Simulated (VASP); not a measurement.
N, 8 atoms in the cell. The typed cell holds 8 atoms: a = 8.000 Å, b = 8.000 Å, c = 8.000 Å, α = 90.00°, β = 90.00°, γ = 90.00°. 

* Program: VASP 6.6.1
* Task: single point
* Functional: PBE
* Potentials or basis: VASP PAW PBE potentials, release 64 (N)
* Cutoff: 600 eV
* k mesh: 1 × 1 × 1
* Occupations: gaussian, width 0.05 eV
* Spin: collinear spin, ferromagnetic start
* Starting moments: [3.0, 3.0, 3.0, 3.0, 3.0, 3.0, 3.0, 3.0] μB
* Dipole correction: no
* Further INCAR settings: ALGO = Normal; EDIFF = 1e-06; NBANDS = 34

Potentials or basis: VASP PAW PBE potentials, release 64 (N).

The run is started by

```sh
$ cat potpaw_PBE.64/N/POTCAR > POTCAR
$ mpirun -np 1 vasp_gam > vasp.out
```

Hardware: 1 thread of Intel(R) Xeon(R) Processor (Emerald Rapids), on a shared host.

Question: Estimate the wall time of this run.

Answer: Run time: 96 s on 1 thread of Intel(R) Xeon(R) Processor (Emerald Rapids), with other jobs on the host, peak memory 0.7 GiB. Counts: scf iterations 15, k points 1.
